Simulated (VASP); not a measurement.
# AcC (Fm-3m) in VASP: a series of runs

The runs below take AcC through single point, with PBEsol.

Everything below comes from runs of VASP 6.6.1. Logs are shortened: lines on timing, memory, paths and dates and some standing lists are left out, and cuts for length are marked.

## (1) The cell of the first run

It takes space group Fm-3m (No. 225, cubic). Conventional cell: a = 5.544 Å, b = 5.544 Å, c = 5.544 Å, α = 90.00°, β = 90.00°, γ = 90.00°. Ac (site symmetry m-3m) has 6 C at 2.77 Å within 3.7 Å. C (site symmetry m-3m) has 6 Ac at 2.77 Å within 3.7 Å.

## (2) Single point, PBEsol

File INCAR:

```
SYSTEM = AcC
ALGO = Fast ; EDIFF = 1E-6
ENCUT = 520 ; GGA = PS
ISIF = 2 ; ISMEAR = 0
LASPH = .True. ; LCHARG = .True.
LELF = .True. ; LREAL = .False.
LVHAR = .True. ; LWAVE = .False.
NBANDS = 14 ; NELM = 100
PREC = Accurate ; SIGMA = 0.05
```

File KPOINTS:

```
k-points
0
Gamma
  10 10 10
  0 0 0
```

File POSCAR:

```
AcC
1.0
    0.0000000000      2.7720127030      2.7720127030
    2.7720127030      0.0000000000      2.7720127030
    2.7720127030      2.7720127030      0.0000000000
Ac C
1 1
Direct
    0.5000000000      0.5000000000      0.5000000000
    0.0000000000      0.0000000000      0.0000000000
```

Potentials or basis: VASP PAW PBE potentials, release 64 (Ac, C).

On the command line:

```console
> cat potpaw_PBE.64/Ac/POTCAR potpaw_PBE.64/C/POTCAR > POTCAR
> mpirun -np 1 vasp_std > vasp.out
```

OUTCAR:

```text
SYSTEM = AcC
   EDIFF = 1E-6
   ENCUT = 520
   GGA = PS
   ISIF = 2
   ISMEAR = 0
   LASPH = .True.
   LREAL = .False.
   NELM = 100
   PREC = Accurate

 ion  position               nearest neighbor table
   1  0.500  0.500  0.500-   2 2.77   2 2.77   2 2.77   2 2.77   2 2.77   2 2.77
   2  0.000  0.000  0.000-   1 2.77   1 2.77   1 2.77   1 2.77   1 2.77   1 2.77

  LATTYP: Found a face centered cubic cell.
 ALAT       =     5.5440254060

  Lattice vectors:

 A1 = (   0.0000000000,   2.7720127030,   2.7720127030)
 A2 = (   2.7720127030,   0.0000000000,   2.7720127030)
 A3 = (   2.7720127030,   2.7720127030,   0.0000000000)

Analysis of symmetry for initial positions (statically):
=====================================================================
 Subroutine PRICEL returns:
 Original cell was already a primitive cell.

 Routine SETGRP: Setting up the symmetry group for a
 face centered cubic supercell.

 Subroutine GETGRP returns: Found 48 space group operations
 (whereof 48 operations were pure point group operations)
 out of a pool of 48 trial point group operations.

The static configuration has the point symmetry O_h .

Analysis of symmetry for dynamics (positions and initial velocities):
=====================================================================
 Subroutine PRICEL returns:
 Original cell was already a primitive cell.

 Routine SETGRP: Setting up the symmetry group for a
 face centered cubic supercell.

 Subroutine GETGRP returns: Found 48 space group operations
 (whereof 48 operations were pure point group operations)
 out of a pool of 48 trial point group operations.

The dynamic configuration has the point symmetry O_h .

 Subroutine INISYM returns: Found 48 space group operations
 (whereof 48 operations are pure point group operations),
 and found     1 'primitive' translations

----------------------------------------------------------------------------------------

                                     Primitive cell

  volume of cell :      42.6006

  direct lattice vectors                    reciprocal lattice vectors
     0.000000000  2.772012703  2.772012703    -0.180374354  0.180374354  0.180374354
     2.772012703  0.000000000  2.772012703     0.180374354 -0.180374354  0.180374354
     2.772012703  2.772012703  0.000000000     0.180374354  0.180374354 -0.180374354

  length of vectors
     3.920217960  3.920217960  3.920217960     0.312417545  0.312417545  0.312417545

  position of ions in fractional coordinates (direct lattice)
     0.500000000  0.500000000  0.500000000
     0.000000000  0.000000000  0.000000000
[... 90 lines left out ...]
   EMIN   =  10.00;   EMAX   =-10.00  energy-range for DOS
   EFERMI =   0.00;   METHOD = LEGACY
   ISMEAR =     0;   SIGMA  =   0.05  broadening in eV -4-tet -1-fermi 0-gaus
   EFERMI_NEDOS =   21; number of points for ismear=-14 and -15
   IALGO  =     68    algorithm
   IMIX   =      4    mixing-type and parameters
     AMIX     =   0.40;   BMIX     =  1.00
     AMIX_MAG =   1.60;   BMIX_MAG =  1.00
  volume/ion in A,a.u.               =      21.30       143.74
  Fermi-wavevector in a.u.,A,eV,Ry     =   1.156024  2.184568 18.182698  1.336391
  Thomas-Fermi vector in A             =   2.292647
   LORBIT       =      0    0 simple, 1 ext, 2 COOP (PROOUT), +10 PAW based schemes
   GGA     = PS    functional components
   LHFCALC =     F    Hartree Fock is set to
   AEXX    =    0.0000 exact exchange contribution
   IVDW    =     0    specifies the selected vdW correction
   LEPSILON=     F    determine dielectric tensor
   LRPA    =     F    only Hartree local field effects (RPA)
 non-spin polarized calculation
 RMM-DIIS sequential band-by-band and
 Gauss-broadening in eV      SIGMA  =   0.05
  energy-cutoff  :      520.00
  volume of cell :       42.60
 maximum number of plane-waves:      1167
 NGX is ok and might be reduce to    30
   NGX = 15   NGY = 15   NGZ = 15

 number of electron      15.0000000 magnetization

 Free energy of the ion-electron system (eV)
  ---------------------------------------------------
  ext. energy  EPLUGINS =         0.00000000
  ---------------------------------------------------
  free energy    TOTEN  =       -13.04332681 eV

  energy without entropy =      -13.03797078  energy(sigma->0) =      -13.04064880

 E-fermi :   6.4441     XC(G=0): -10.8198

 val. band max:        6.4433828620   @ k =   0.1000   0.0000   0.0000
 cond. band min:       6.4513720637   @ k =  -0.3000   0.3000   0.1000
 fundamental gap:      0.0079892017
 Fermi energy:         6.4440820713

 k-point     1 :       0.0000    0.0000    0.0000
  band No.  band energies     occupation
      1     -27.1376      2.00000
      2      -6.3352      2.00000
      3      -6.3352      2.00000
      4      -6.3352      2.00000
      5      -2.6255      2.00000
      6       6.6949      0.00000
      7       6.6949      0.00000
      8       6.6949      0.00000
      9       9.2093      0.00000
     10       9.2093      0.00000
     11       9.2093      0.00000
     12      10.2694      0.00000
     13      10.7091      0.00000
     14      11.6128      0.00000
[... 377 lines left out ...]
      1     -26.9950      2.00000
      2      -7.8472      2.00000
      3      -6.9144      2.00000
      4      -6.8397      2.00000
      5      -1.7259      2.00000
      6       5.7607      2.00000
      7       6.3787      1.93558
      8       6.6936      0.00000
      9       7.1896      0.00000
     10      12.0613      0.00000
     11      12.5797      0.00000
     12      12.7215      0.00000
     13      12.8019      0.00000
     14      13.8346      0.00000

 [... further k-points ...]

------------------------ aborting loop because EDIFF is reached ----------------------------------------

  FORCE on cell =-STRESS in cart. coord.  units (eV):
  Direction    XX          YY          ZZ          XY          YZ          ZX
  --------------------------------------------------------------------------------------
  -------------------------------------------------------------------------------------
  Total        0.0289292      0.0289292      0.0289292      0.0000000     -0.0000000      0.0000000
  in kB        1.0880055      1.0880055      1.0880055      0.0000000     -0.0000000      0.0000000
  external PRESSURE =       1.0880055 kB  Pullay stress =       0.0000000 kB

 VOLUME and BASIS-vectors are now :
 -----------------------------------------------------------------------------
  energy-cutoff  :      520.00
  volume of cell :       42.60
      direct lattice vectors                 reciprocal lattice vectors
     0.000000000  2.772012703  2.772012703    -0.180374354  0.180374354  0.180374354
     2.772012703  0.000000000  2.772012703     0.180374354 -0.180374354  0.180374354
     2.772012703  2.772012703  0.000000000     0.180374354  0.180374354 -0.180374354

 POSITION                                       TOTAL-FORCE (eV/Angst)
 -----------------------------------------------------------------------------------
      2.77201      2.77201      2.77201        -0.000000     -0.000000      0.000000
      0.00000      0.00000      0.00000         0.000000      0.000000     -0.000000
 -----------------------------------------------------------------------------------
    total drift:                               -0.000000     -0.000000      0.000000

  FREE ENERGIE OF THE ION-ELECTRON SYSTEM (eV)
  ---------------------------------------------------
  free  energy   TOTEN  =       -13.0433268119 eV

  energy  without entropy=      -13.0379707788  energy(sigma->0) =      -13.04064880
```

OSZICAR:

```text
N       E                     dE             d eps       ncg     rms          rms(c)
DAV:   1     0.108555595253E+03    0.10856E+03   -0.60478E+03  1316   0.976E+02
DAV:   2    -0.109025508881E+01   -0.10965E+03   -0.10399E+03  1380   0.243E+02
DAV:   3    -0.136249763487E+02   -0.12535E+02   -0.11800E+02  2232   0.773E+01
[... 18 lines left out ...]
RMM:  22    -0.130433216291E+02   -0.35011E-05   -0.33579E-05  1595   0.237E-02    0.448E-03
RMM:  23    -0.130433237630E+02   -0.21339E-05   -0.22965E-05  1471   0.194E-02    0.261E-03
RMM:  24    -0.130433251208E+02   -0.13578E-05   -0.14622E-05  1403   0.138E-02    0.135E-03
RMM:  25    -0.130433261636E+02   -0.10428E-05   -0.10647E-05  1336   0.112E-02    0.100E-03
RMM:  26    -0.130433268119E+02   -0.64830E-06   -0.70883E-06  1201   0.933E-03
   1 F= -.13043327E+02 E0= -.13040649E+02  d E =-.535603E-02
```

stdout:

```text
POSCAR found type information on POSCAR AcC
 POSCAR found :  2 types and       2 ions
 scaLAPACK will be used
 -----------------------------------------------------------------------------
|                                                                             |
|                                                                             |
|     You enforced a specific xc type in the INCAR file but a different       |
|     I HOPE YOU KNOW WHAT YOU ARE DOING!                                     |
|                                                                             |
 -----------------------------------------------------------------------------

 LDA part: xc-table for (Slater+PW92), standard interpolation
 POSCAR, INCAR and KPOINTS ok, starting setup
 FFT: planning ... GRIDC
 FFT: planning ... GRID_SOFT
 FFT: planning ... GRID
 WAVECAR not read
 entering main loop
```

It took 43 s on 1 thread of AMD EPYC 9R45 (Zen 5), shared host; peak memory 0.16 GiB.

What came out:

```
Free energy            : -13.0433 eV
Pressure               : 0.1 GPa
Band gap on the k mesh : zero (an odd number of electrons rules out a gap without spin polarisation)
```

Caveat: the PAW data sets were made with another functional, which shifts forces and pressure a little; spin-orbit coupling is left out, which moves the levels of the heavy elements; an odd number of electrons without spin polarisation forces a metal; a magnetic or distorted state may lie lower.

## (3) Single point, PBEsol

This run uses another cell than the first one, of 25.76 Å³/atom.

File INCAR:

```
SYSTEM = AcC
PREC     = Accurate       ! precision mode
ENCUT    = 520            ! plane-wave cutoff, eV
EDIFF    = 1E-6           ! SCF threshold, eV
ISMEAR   = 0              ! smearing method
SIGMA    = 0.05           ! smearing width, eV
LREAL    = .FALSE.        ! projectors in reciprocal space
LASPH    = .TRUE.         ! aspherical terms in the spheres
NELM     = 100            ! most SCF steps
ALGO     = Normal         ! electronic algorithm
ISIF     = 2              ! what is computed and relaxed
LWAVE    = .FALSE.        ! write WAVECAR
LCHARG   = .TRUE.         ! write CHGCAR
GGA      = PS             ! functional
LELF     = .TRUE.         ! ELF
LVHAR    = .TRUE.       
NBANDS   = 14             ! bands
```

File KPOINTS:

```
regular mesh
0
G
  6 6 6
  0 0 0
```

File POSCAR:

```
AcC
1.0
    0.0000000000      2.9532864647      2.9532864647
    2.9532864647      0.0000000000      2.9532864647
    2.9532864647      2.9532864647      0.0000000000
Ac C
1 1
Direct
    0.5000000000      0.5000000000      0.5000000000
    0.0000000000      0.0000000000      0.0000000000
```

Potentials or basis: VASP PAW PBE potentials, release 64 (Ac, C).

On the command line:

```console
> cat potpaw_PBE.64/Ac/POTCAR potpaw_PBE.64/C/POTCAR > POTCAR
> mpirun -np 1 vasp_std > vasp.out
```

Wall time 12 s (1 thread of AMD EPYC 9R45 (Zen 5), shared host); peak memory 0.15 GiB.

It converged, with:

| Property | Result |
| --- | --- |
| Free energy | -12.7346 eV |
| Pressure | -10.2 GPa |
| Band gap on the k mesh | zero (an odd number of electrons rules out a gap without spin polarisation) |

Levels at points of the mesh, in eV from the Fermi level:
```csv
k point,band 3,band 4,band 5,band 6,band 7,band 8,band 9,band 10,band 11,band 12
"(0.00, 0.00, 0.00)",-13.41,-13.41,-8.58,0.49,0.49,0.49,2.66,2.70,2.70,2.70
"(0.50, 0.00, 0.00)",-13.51,-13.51,-6.85,-2.63,-0.99,-0.99,4.20,4.95,5.60,5.60
"(0.50, 0.50, 0.00)",-13.77,-13.77,-8.22,0.27,0.39,0.59,0.59,5.71,5.80,6.08
```

Caveat: the cell stands under tension; the PAW data sets were made with another functional, which shifts forces and pressure a little; spin-orbit coupling is left out, which moves the levels of the heavy elements; an odd number of electrons without spin polarisation forces a metal; a magnetic or distorted state may lie lower.

The gap in the log of VASP goes by the Fermi energy; the results here count the filled bands.